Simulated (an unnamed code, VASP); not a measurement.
# One calculation of BP, two programs

File INCAR:

```
SYSTEM = BP
ALGO = Normal
DIPOL = 0.5 0.5 0.500
EDIFF = 1E-6
ENCUT = 420
GGA = PE
GGA_COMPAT = .FALSE.
IDIPOL = 3
ISIF = 2
ISMEAR = 0
LASPH = .TRUE.
LCHARG = .FALSE.
LDIPOL = .TRUE.
LREAL = .FALSE.
LWAVE = .FALSE.
NBANDS = 11
NELM = 120
NELMDL = -8
PREC = Accurate
SIGMA = 0.02
```

The input KPOINTS:

```
k-points
0
G
  12 12 1
  0 0 0
```

The input POSCAR:

```
BP
1.0
    3.0350000000      0.0000000000      0.0000000000
   -1.5175000000      2.6283871005      0.0000000000
    0.0000000000      0.0000000000     28.0000000000
B P
1 1
Direct
    0.3333333333      0.6666666667      0.5178571429
    0.6666666667      0.3333333333      0.4821428571
```

Input for the unnamed code:

```yaml
crystal:
  lattice:
    - [3.035, 0.0, 0.0]
    - [-1.5175, 2.6283871005, 0.0]
    - [0.0, 0.0, 28.0]
  atoms:
    - { symbol: B, position: [0.3333333333, 0.6666666667, 0.5178571429] }
    - { symbol: P, position: [0.6666666667, 0.3333333333, 0.4821428571] }
  periodic: [true, true, false]
basis:
  ecutwfc: 420
kpoints:
  mp_grid: { grid: [12, 12, 1] }
hamiltonian:
  xc: pbe
scf:
  occupations: { method: gaussian, width: 0.02 }
output:
  forces: true
  stress: true
  eigenvalues: true
```

Alike in both runs: task single point; functional PBE; k mesh 12 × 12 × 1; occupations gaussian, width 0.02 eV; no spin polarisation.

```csv
,VASP,unnamed code
version,VASP 6.6.1,unnamed code
potentials or method,"VASP PAW PBE potentials, release 64 (B, P)","scalar-relativistic, plane waves, PAW"
plane-wave cutoff (eV),420,420
valence electrons in the cell,8,8
```

```tsv
	VASP	unnamed code	unnamed code less VASP
gap on the k mesh at the Fermi level (eV)	none	none	-
rms of the force components (eV/Å)	2.227	2.230	+0.0028
```

Atom by atom the forces differ by 0.003 eV/Å (rms over components). A gap of «none» marks a metal or a gap that the smearing closes.

Time and hardware:

|  | unnamed code | VASP |
| --- | --- | --- |
| wall time | 3.6 s | not given |
| run on | 1 thread | 1 core |
| processor | AMD EPYC 7R43 (Zen 3) | Intel Xeon 8259CL |
| launch command | `dft run input.yaml --threads 1 --pin off --max-ram 3072MiB --backend cpu --events-out ev --progress --plain --runs-dir out` | `mpirun -np 1 vasp_std > vasp.out` |

Each run was timed once on a host shared with other jobs, which can slow it. A run may also have computed things that aren't shown. The unnamed code was a development build. These times show the scale of the cost.
